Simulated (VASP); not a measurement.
Here is a VASP 6.6.1 calculation.

File INCAR:

```
SYSTEM = BaTiO3
ALGO = Normal
EDIFF = 1E-6
ENCUT = 1340
GGA = PE
GGA_COMPAT = .FALSE.
ISIF = 2
ISMEAR = 0
LASPH = .TRUE.
LCHARG = .FALSE.
LREAL = .FALSE.
LWAVE = .FALSE.
NBANDS = 28
NELM = 120
PREC = Accurate
SIGMA = 0.05
```

Contents of KPOINTS:

```
k-points
0
G
  8 8 8
  0 0 0
```

Contents of POSCAR:

```
BaTiO3
1.0
    4.0192318613      0.0000000000      0.0000000000
    0.0000000000      4.0192318613      0.0000000000
    0.0000000000      0.0000000000      4.0192813205
Ba Ti O
1 1 3
Direct
    0.0000000000      0.0000000000      0.0000000000
    0.5000000000      0.5000000000      0.5000000000
    0.5395844358      0.4604155642      0.0000000000
    0.5395844358     -0.0395844358      0.5000000000
    0.0395844358      0.4604155642      0.5000000000
```

Potentials or basis: VASP PAW PBE potentials, release 64 (Ba_sv, Ti_sv, O_h).

The run is started by

```sh
$ cat potpaw_PBE.64/Ba_sv/POTCAR potpaw_PBE.64/Ti_sv/POTCAR potpaw_PBE.64/O_h/POTCAR > POTCAR
$ mpirun -np 1 vasp_std > vasp.out
```

**Question.** Estimate the band gap on the k mesh.

**Answer.** 2.25 eV (least direct gap 2.68 eV).

**Question.** What does it give for the largest force?

**Answer.** 0.755 eV/Å.

**Question.** Predict the pressure.

**Answer.** 4.9 GPa.

Forces on the atoms (eV/Å):
```
Ba   0.534 -0.534  0.000
Ti   0.030 -0.030  0.000
O   -0.378  0.378  0.000
O   -0.337 -0.151  0.000
O    0.151  0.337  0.000
```

Caveat: the cell differs from its parent crystal (all O atoms moved +0.225 Å, as atom 3 along Cartesian [1 -1 0]); the cell stands under pressure; spin-orbit coupling is left out, which moves the levels of the heavy elements. A k mesh can miss the band edges.

Run time: the PBE single point behind this (5 atoms in its input) took 5.9 min (wall time) on one MPI rank of Intel Xeon 6975P-C (Granite Rapids). The host was shared, so the time is rough.
